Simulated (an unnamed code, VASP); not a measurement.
One calculation of CdSe, two programs

The input INCAR:

```
SYSTEM = CdSe
PREC = Accurate
ENCUT = 520
EDIFF = 1E-7
ISMEAR = 0
SIGMA = 0.01
LREAL = .FALSE.
LASPH = .TRUE.
NELM = 80
ALGO = Normal
ISIF = 2
LWAVE = .FALSE.
LCHARG = .FALSE.
GGA = CA
NBANDS = 26
```

File KPOINTS:

```
Automatic mesh
0
G
  9 9 6
  0 0 0
```

The input POSCAR:

```
CdSe
1.0
    4.3021423044      0.0000000000      0.0000000000
   -2.1510711522      3.7257645263      0.0000000000
    0.0000000000      0.0000000000      7.0214577968
Cd Se
2 2
Direct
    0.3333333333      0.6666666667     -0.0185055728
    0.6666666667      0.3333333333      0.4814944272
    0.3333333333      0.6666666667      0.3945055728
    0.6666666667      0.3333333333      0.8945055728
```

Input for the unnamed code:

```yaml
crystal:
  lattice:
    - [4.3021423044, 0.0, 0.0]
    - [-2.1510711522, 3.7257645263, 0.0]
    - [0.0, 0.0, 7.0214577968]
  atoms:
    - { symbol: Cd, position: [0.3333333333, 0.6666666667, -0.0185055728] }
    - { symbol: Cd, position: [0.6666666667, 0.3333333333, 0.4814944272] }
    - { symbol: Se, position: [0.3333333333, 0.6666666667, 0.3945055728] }
    - { symbol: Se, position: [0.6666666667, 0.3333333333, 0.8945055728] }
basis:
  ecutwfc: 420
  xc_grid: 2
kpoints:
  mp_grid: { grid: [9, 9, 6] }
hamiltonian:
  xc: lda
  pseudopotentials: { kind: paw, paw: { folder: soft_1 } }
scf:
  occupations: { method: fixed }
output:
  forces: true
  stress: true
  eigenvalues: true
  polarization: {}
```

Change from the starting cell: polar distortion scaled by 0.70.

Alike in both runs: task single point; functional LDA; k mesh 9 × 9 × 6; no spin polarisation.

|  | VASP | unnamed code |
| --- | --- | --- |
| version | VASP 6.6.1 | unnamed code |
| potentials or method | VASP PAW LDA potentials, release 64 (Cd, Se), cutoff 520 eV | scalar-relativistic, plane waves, PAW |
| occupations | gaussian, width 0.01 eV | fixed |
| valence electrons in the cell | 36 | 72 |

VASP gave:

```
gap on the k mesh at the Fermi level (eV)                     : 0.58
least direct gap on the mesh (eV)                             : 0.58
pressure (GPa)                                                : -0.5
traceless stress, the component that is largest in VASP (GPa) : -3.33
rms of the force components (eV/Å)                            : 0.393
```

Question: Estimate the unnamed code's values.

Answer: gap on the k mesh at the Fermi level (eV): 0.56; least direct gap on the mesh (eV): 0.56; pressure (GPa): -0.9; traceless stress, the component that is largest in VASP (GPa): -3.08; rms of the force components (eV/Å): 0.377.

LDA's correlation is that of Perdew and Zunger in VASP and of Perdew and Wang (1992) in the unnamed code. Atom by atom the forces differ by 0.016 eV/Å (rms over components). VASP's potentials hold 36 valence electrons a cell and the unnamed code's 72, so a difference there can come from the potentials and not from the codes.

Run times:

- unnamed code: 9.3 s of wall time on 4 threads of an Intel Xeon 6975P-C (Granite Rapids), started by `dft run input.yaml --threads 4 --pin off --max-ram 10240MiB --backend cpu --events-out ev --progress --plain --runs-dir out`.

Each time is that of a single run on a shared host, so it is rough. A run may also have computed things that aren't shown. The unnamed code was a development build. These times show the scale of the cost.
